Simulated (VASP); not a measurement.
# Mg3Be (P1) in VASP: relaxation of cell and atoms with PBE

Aim: the relaxation of cell and atoms of Mg3Be with PBE.

Program: VASP 6.6.1. These are calculated values, not measurements. Logs are shortened: lines on timing, memory, paths and dates and some standing lists are left out, and cuts for length are marked.

## 1. The cell of the first run

The typed cell holds 8 atoms: a = 4.693 Å, b = 4.595 Å, c = 8.046 Å, α = 76.07°, β = 74.49°, γ = 60.61°.

## 2. Relaxation of cell and atoms, PBE

INCAR reads:

```
ALGO     = Fast           # electronic algorithm
EDIFF    = 1E-7           # SCF threshold, eV
EDIFFG   = -0.025         # ionic threshold
ENCUT    = 600            # plane-wave cutoff, eV
GGA      = PE             # functional
IBRION   = 2              # ionic algorithm
ISIF     = 3              # what is computed and relaxed
ISMEAR   = 0              # smearing method
LASPH    = T              # aspherical terms in the spheres
LCHARG   = F              # write CHGCAR
LREAL    = F              # projectors in reciprocal space
LWAVE    = F              # write WAVECAR
NELM     = 100            # most SCF steps
NSW      = 80             # ionic steps
PREC     = Accurate       # precision mode
SIGMA    = 0.2            # smearing width, eV
```

KPOINTS reads:

```
k-points
0
Gamma
  6 6 6
```

POSCAR reads:

```
Mg3Be
1.0
   -3.2663431452      0.0145132423     -3.3690961695
   -3.1861811533     -3.3100010365     -0.0656487496
   -6.4688855944      3.4721730738      3.2907822312
Mg Be
6 2
Direct
    0.8509174508      0.8755820584      0.3724312768
    0.3849202378      0.3353437065      0.8814639280
    0.6600232652      0.6640055592      0.1002057453
    0.0882280723      0.1403780295      0.6351933273
    0.9551798936      0.9913372571      0.0191242372
    0.4974212001      0.5147819679      0.5069347969
    0.2731203493      0.2649430503      0.2351311458
    0.7901895307      0.7136283710      0.7495155426
```

Potentials or basis: VASP PAW PBE potentials, release 64 (Mg, Be).

Started as:

```
$ cat potpaw_PBE.64/Mg/POTCAR potpaw_PBE.64/Be/POTCAR > POTCAR
$ mpirun -np 1 vasp_std > vasp.out
```

OUTCAR:

```text
EDIFF = 1E-7
   EDIFFG = -0.025
   ENCUT = 600
   GGA = PE
   IBRION = 2
   ISIF = 3
   ISMEAR = 0
   LASPH = T
   LREAL = F
   NELM = 100
   NSW = 80
   PREC = Accurate

 ion  position               nearest neighbor table
   1  0.851  0.876  0.372-   5 2.72   6 2.75   7 2.77   7 2.81   6 2.89   8 2.92   6 3.01   3 3.08
                             4 3.32   4 3.35   4 3.42   3 3.57   3 3.62
   2  0.385  0.335  0.881-   7 2.72   5 2.73   8 2.81   8 2.82   6 2.90   5 2.97   5 2.98   3 3.00
                             8 3.01   3 3.16   4 3.17   4 3.20   3 3.38   4 3.53
   3  0.660  0.664  0.100-   5 2.39   8 2.70   7 2.75   5 2.86   7 2.89   2 3.00   7 3.02   5 3.07
                             1 3.08   6 3.14   2 3.16   2 3.38   1 3.57   1 3.62
   4  0.088  0.140  0.635-   8 2.57   6 2.78   8 2.79   6 2.82   5 2.96   6 3.01   2 3.17   2 3.20
                             1 3.32   1 3.35   1 3.42   2 3.53
   5  0.955  0.991  0.019-   3 2.39   1 2.72   2 2.73   3 2.86   4 2.96   2 2.97   2 2.98   7 3.00
                             3 3.07
   6  0.497  0.515  0.507-   1 2.75   4 2.78   4 2.82   1 2.89   2 2.90   4 3.01   1 3.01   3 3.14

   7  0.273  0.265  0.235-   2 2.72   3 2.75   1 2.77   1 2.81   3 2.89   5 3.00   3 3.02
   8  0.790  0.714  0.750-   4 2.57   3 2.70   4 2.79   2 2.81   2 2.82   1 2.92   2 3.01

  Warning from LATTYP: Got some problem with cell dimensions!
  Tried to take original basis but could not verify dimensions!
  LATTYP: Found a triclinic cell.
 ALAT       =     4.6925491128
 B/A-ratio  =     0.9988996865
 C/A-ratio  =     1.7145483154
 COS(alpha) =     0.0315786770
 COS(beta)  =     0.2673340127
 COS(gamma) =     0.5200867535

  Lattice vectors:

 A1 = (   3.2663431452,  -0.0145132423,   3.3690961695)
 A2 = (   0.0801619919,  -3.3245142788,   3.3034474199)
 A3 = (   6.4688855944,  -3.4721730738,  -3.2907822312)

Analysis of symmetry for initial positions (statically):
=====================================================================
 Subroutine PRICEL returns:
 Original cell was already a primitive cell.

 Routine SETGRP: Setting up the symmetry group for a
 triclinic supercell.

 Subroutine GETGRP returns: Found  1 space group operations
 (whereof  1 operations were pure point group operations)
 out of a pool of  2 trial point group operations.

The static configuration has the point symmetry C_1 .

Analysis of symmetry for dynamics (positions and initial velocities):
=====================================================================
 Subroutine PRICEL returns:
 Original cell was already a primitive cell.

 Routine SETGRP: Setting up the symmetry group for a
 triclinic supercell.

[... 158 lines left out ...]

 number of electron      16.0000000 magnetization

 Free energy of the ion-electron system (eV)
  ---------------------------------------------------
  ext. energy  EPLUGINS =         0.00000000
  ---------------------------------------------------
  free energy    TOTEN  =       -13.51806454 eV

  energy without entropy =      -13.45817741  energy(sigma->0) =      -13.48812097

------------------------ aborting loop because EDIFF is reached ----------------------------------------

  FORCE on cell =-STRESS in cart. coord.  units (eV):
  Direction    XX          YY          ZZ          XY          YZ          ZX
  --------------------------------------------------------------------------------------
  -------------------------------------------------------------------------------------
  Total        2.5860902      2.9637167      2.2662244      2.2343605      0.7442492      1.3818567
  in kB       28.6929828     32.8827940     25.1440327     24.7904993      8.2575347     15.3318664
  external PRESSURE =      28.9066032 kB  Pullay stress =       0.0000000 kB
[... 107 lines left out ...]
  FREE ENERGIE OF THE ION-ELECTRON SYSTEM (eV)
  ---------------------------------------------------
  free  energy   TOTEN  =       -14.0822077476 eV

  energy  without entropy=      -14.0196601809  energy(sigma->0) =      -14.05093396

[... ionic steps 4 to 23 ...]

--------------------------------------- Ionic step       24  -------------------------------------------

 number of electron      16.0000000 magnetization

------------------------ aborting loop because EDIFF is reached ----------------------------------------
[... 79 lines left out ...]
--------------------------------------- Ionic step       26  -------------------------------------------

 number of electron      16.0000000 magnetization

 Free energy of the ion-electron system (eV)
  ---------------------------------------------------
  ext. energy  EPLUGINS =         0.00000000
  ---------------------------------------------------
  free energy    TOTEN  =       -14.26964268 eV

  energy without entropy =      -14.22328712  energy(sigma->0) =      -14.24646490

 E-fermi :   3.2563     XC(G=0):  -8.8955

 val. band max:        3.2461729812   @ k =  -0.3333  -0.3333   0.1667
 cond. band min:       3.2628277157   @ k =   0.3333  -0.1667   0.3333
 fundamental gap:      0.0166547345
 Fermi energy:         3.2562585420

 k-point     1 :       0.0000    0.0000    0.0000
  band No.  band energies     occupation
      1      -4.3806      2.00000
      2      -1.9763      2.00000
      3      -1.9413      2.00000
      4       2.6660      1.99997
      5       3.1952      1.33424
      6       3.8401      0.00004
      7       3.9222      0.00000
      8       3.9526      0.00000
      9       4.0648      0.00000
     10       4.8802      0.00000
     11       5.0047      0.00000
     12       5.0509      0.00000
     13       5.2110      0.00000
[... 354 lines left out ...]
  band No.  band energies     occupation
      1      -2.1008      2.00000
      2      -1.7263      2.00000
      3      -1.2640      2.00000
      4      -0.0919      2.00000
      5       0.5757      2.00000
      6       1.4105      2.00000
      7       1.9147      2.00000
      8       2.3862      2.00000
      9       2.5229      2.00000
     10       3.4765      0.11937
     11       4.0565      0.00000
     12       4.6020      0.00000
     13       6.3192      0.00000

 [... further k-points ...]

------------------------ aborting loop because EDIFF is reached ----------------------------------------

  FORCE on cell =-STRESS in cart. coord.  units (eV):
  Direction    XX          YY          ZZ          XY          YZ          ZX
  --------------------------------------------------------------------------------------
  -------------------------------------------------------------------------------------
  Total       -0.0097695     -0.0367867      0.0312073     -0.0114085     -0.0093944     -0.0191578
  in kB       -0.1050140     -0.3954262      0.3354530     -0.1226319     -0.1009819     -0.2059304
  external PRESSURE =      -0.0549958 kB  Pullay stress =       0.0000000 kB
[... 23 lines left out ...]
  FREE ENERGIE OF THE ION-ELECTRON SYSTEM (eV)
  ---------------------------------------------------
  free  energy   TOTEN  =       -14.2696426839 eV

  energy  without entropy=      -14.2232871214  energy(sigma->0) =      -14.24646490

 reached required accuracy - stopping structural energy minimisation
```

OSZICAR:

```text
N       E                     dE             d eps       ncg     rms          rms(c)
DAV:   1     0.207661552178E+02    0.20766E+02   -0.55198E+03  2912   0.103E+03
DAV:   2    -0.123402385092E+02   -0.33106E+02   -0.30188E+02  3544   0.109E+02
[... 235 lines left out ...]
DAV:   1    -0.142696578890E+02   -0.57029E-03   -0.15259E-02  3117   0.773E-01    0.226E-02
RMM:   2    -0.142696467238E+02    0.11165E-04   -0.21923E-04  2912   0.116E-01    0.121E-02
RMM:   3    -0.142696417129E+02    0.50108E-05   -0.51777E-05  2916   0.480E-02    0.282E-03
RMM:   4    -0.142696425049E+02   -0.79196E-06   -0.72243E-06  2979   0.214E-02    0.128E-03
RMM:   5    -0.142696426499E+02   -0.14495E-06   -0.15843E-06  2977   0.107E-02    0.258E-04
RMM:   6    -0.142696426839E+02   -0.34094E-07   -0.34060E-07  2452   0.514E-03
  26 F= -.14269643E+02 E0= -.14246465E+02  d E =-.555036E-03
```

CONTCAR:

```text
Mg3Be
   1.00000000000000
    -3.1631066089429920   -0.0009338593952634   -3.1556522944348835
    -3.1654543939855122   -3.7182509699323245    0.0067702608167780
    -6.3474097217787850    3.7256822970318932    3.1703583514784506
  Mg              Be
     6     2
Direct
     0.8736251657150078    0.8806362819064238    0.3741449817378931
     0.3770355524523367    0.3719647748476552    0.8753923400117407
     0.6274476478027682    0.6186828090891594    0.1259584003235076
     0.1223944757627752    0.1308838250845475    0.6247501378342109
     0.0040212855683964    0.9944991328965223    0.9986315113683752
     0.4966214805582004    0.5068014970898639    0.5012648592195246
     0.2501617506338732    0.2459779678105467    0.2499150242050088
     0.7486926413066388    0.7505537111752718    0.7499427451997444

  0.00000000E+00  0.00000000E+00  0.00000000E+00
  0.00000000E+00  0.00000000E+00  0.00000000E+00
  0.00000000E+00  0.00000000E+00  0.00000000E+00
  0.00000000E+00  0.00000000E+00  0.00000000E+00
  0.00000000E+00  0.00000000E+00  0.00000000E+00
  0.00000000E+00  0.00000000E+00  0.00000000E+00
  0.00000000E+00  0.00000000E+00  0.00000000E+00
  0.00000000E+00  0.00000000E+00  0.00000000E+00
```

Run time: 27 min. Hardware: 1 thread of Intel Xeon 6975P-C (Granite Rapids), shared host; peak memory 0.53 GiB.

What came out:

```yaml
Free_energy: -14.2696 eV
Relaxed_volume: 18.63 Å³/atom
Relaxed_cell: a = 4.468 Å, b = 4.883 Å, c = 8.014 Å, α = 80.79°, β = 73.67°, γ = 62.74°
Space_group_after_relaxing_to_0.1_Å: I4/mmm (No. 139)
Energy_gained_by_relaxing: 93.9 meV/atom
Ionic_steps: 26
Pressure_after_relaxing: 0.0 GPa
Largest_force_after_relaxing: 0.024 eV/Å
Band_gap_on_the_k_mesh: zero (bands 8 and 9 overlap by 1.66 eV)
```

Forces on the atoms (eV/Å):
```
Mg   0.012 -0.006  0.012
Mg   0.017  0.004 -0.004
Mg  -0.003  0.002 -0.003
Mg   0.003  0.013 -0.004
Mg   0.003 -0.002  0.002
Mg  -0.008  0.006  0.005
Be  -0.017 -0.016 -0.003
Be  -0.008 -0.002 -0.004
```

Step by step:
| step | energy change (eV) | largest force (eV/Å) | pressure (GPa) | volume (Å³) |
| --- | --- | --- | --- | --- |
| 1 | 0.0000 | 2.4916 | 2.89 | 144.40 |
| 2 | -0.5120 | 0.7747 | -0.23 | 151.28 |
| 3 | -0.5641 | 0.3827 | -1.32 | 154.77 |
| 4 | -0.6315 | 0.3032 | -0.60 | 151.53 |
| 5 | -0.6698 | 0.2607 | 0.64 | 146.99 |
| 6 | -0.6952 | 0.2124 | 0.25 | 147.93 |
| 7 | -0.7068 | 0.1610 | -0.16 | 149.10 |
| 8 | -0.7171 | 0.1080 | -0.07 | 148.72 |
| 9 | -0.7214 | 0.0997 | 0.06 | 148.25 |
| 10 | -0.7274 | 0.0947 | 0.02 | 148.31 |
| 11 | -0.7299 | 0.0932 | -0.01 | 148.36 |
| 12 | -0.7343 | 0.0536 | -0.01 | 148.34 |
| 13 | -0.7348 | 0.0481 | 0.00 | 148.33 |
| 14 | -0.7367 | 0.0328 | 0.00 | 148.34 |
| 15 | -0.7369 | 0.0415 | 0.01 | 148.34 |
| 16 | -0.7386 | 0.0331 | 0.00 | 148.38 |
| 17 | -0.7405 | 0.0693 | 0.00 | 148.47 |
| 18 | -0.7424 | 0.0614 | 0.00 | 148.52 |
| 19 | -0.7443 | 0.0585 | 0.02 | 148.62 |
| 20 | -0.7460 | 0.0563 | 0.01 | 148.72 |
| 21 | -0.7478 | 0.0560 | 0.00 | 148.93 |
| 22 | -0.7490 | 0.0520 | 0.00 | 148.97 |
| 23 | -0.7497 | 0.0489 | -0.01 | 149.02 |
| 24 | -0.7507 | 0.0408 | 0.00 | 149.01 |
| 25 | -0.7510 | 0.0337 | 0.01 | 149.00 |
| 26 | -0.7516 | 0.0236 | -0.01 | 149.05 |

Final structure:
```xyz
8
Lattice="-3.1631 -0.0009 -3.1557 -3.1655 -3.7183 0.0068 -6.3474 3.7257 3.1704" Properties=species:S:1:pos:R:3 pbc="T T T"
Mg   -7.9258   -1.8813   -1.5647
Mg   -7.9265    1.8780    1.5880
Mg   -4.7426   -1.8317   -1.5765
Mg   -4.7670    1.8408    1.5953
Mg   -9.4995    0.0228    3.1601
Mg   -6.3569   -0.0173    0.0255
Be   -3.1562    0.0163    0.0046
Be   -9.5042    0.0026    0.0201
```
